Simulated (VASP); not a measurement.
Set up this calculation in VASP 6.6.1, as the native input.

```
Task                   : relaxation of cell and atoms
Functional             : PBE
Potentials or basis    : VASP PAW PBE potentials, release 64 (Sc_sv, Al, N)
Cutoff                 : 600 eV
k mesh                 : 3 × 3 × 3
Occupations            : gaussian, width 0.15 eV
Spin                   : no spin polarisation
Dipole correction      : no
Further INCAR settings : ALGO = Normal; EDIFF = 1e-07; IBRION = 2; EDIFFG = -0.08; NSW = 36; ISIF = 3
```

The structure of ScAl3N4 lies in POSCAR:

```
ScAl3N4
1.0
    5.0136533900      0.0000000000      0.0000000000
    0.0000000000      5.0136533900      0.0000000000
    0.0000000000      0.0000000000      5.0136533900
Sc Al N
1 3 4
Direct
    0.0000000000      0.0000000000      0.0000000000
    0.5000000000      0.0000000000      0.0000000000
    0.0000000000      0.5000000000      0.0000000000
    0.0000000000      0.0000000000      0.5000000000
    0.0000000000      0.5000000000      0.5000000000
    0.5000000000      0.0000000000      0.5000000000
    0.5000000000      0.5000000000      0.0000000000
    0.5000000000      0.5000000000      0.5000000000
```

The cell was generated, and may not be a known phase.

One way to write it, as run:

INCAR

```
SYSTEM = ScAl3N4
PREC     = Accurate       ! precision mode
ENCUT    = 600            ! plane-wave cutoff, eV
EDIFF    = 1E-7           ! SCF threshold, eV
ISMEAR   = 0              ! smearing method
SIGMA    = 0.15           ! smearing width, eV
LREAL    = .False.        ! projectors in reciprocal space
LASPH    = .True.         ! aspherical terms in the spheres
NELM     = 120            ! most SCF steps
ALGO     = Normal         ! electronic algorithm
ISIF     = 3              ! what is computed and relaxed
LWAVE    = .False.        ! write WAVECAR
LCHARG   = .False.        ! write CHGCAR
GGA      = PE             ! functional
IBRION   = 2              ! ionic algorithm
NSW      = 36             ! ionic steps
EDIFFG   = -0.08          ! ionic threshold
GGA_COMPAT= .False.      
NELMIN   = 4
```

KPOINTS

```
Automatic mesh
0
Gamma
  3 3 3
  0 0 0
```

Potentials or basis: VASP PAW PBE potentials, release 64 (Sc_sv, Al, N).

Command:

```sh
$ cat potpaw_PBE.64/Sc_sv/POTCAR potpaw_PBE.64/Al/POTCAR potpaw_PBE.64/N/POTCAR > POTCAR
$ mpirun -np 1 vasp_std > vasp.out
```

Results of the run:

- Relaxed volume: 13.42 Å³/atom
- Relaxed cell: a = 4.753 Å, b = 4.753 Å, c = 4.753 Å, α = 90.00°, β = 90.00°, γ = 90.00°
- Space group after relaxing (to 0.1 Å): Pm-3m (No. 221)
- Energy gained by relaxing: 75.8 meV/atom
- Ionic steps: 3
- Pressure after relaxing: -0.2 GPa
- Band gap on the k mesh: zero (filled and empty bands touch)

Caveat: the k points lie up to 0.44 Å⁻¹ apart in the final cell; semilocal functionals underestimate gaps, and a narrow one can read as zero.

Wall time 69 s on 1 thread of Intel(R) Xeon(R) Processor (Emerald Rapids), with other jobs on the host, peak memory 0.25 GiB.
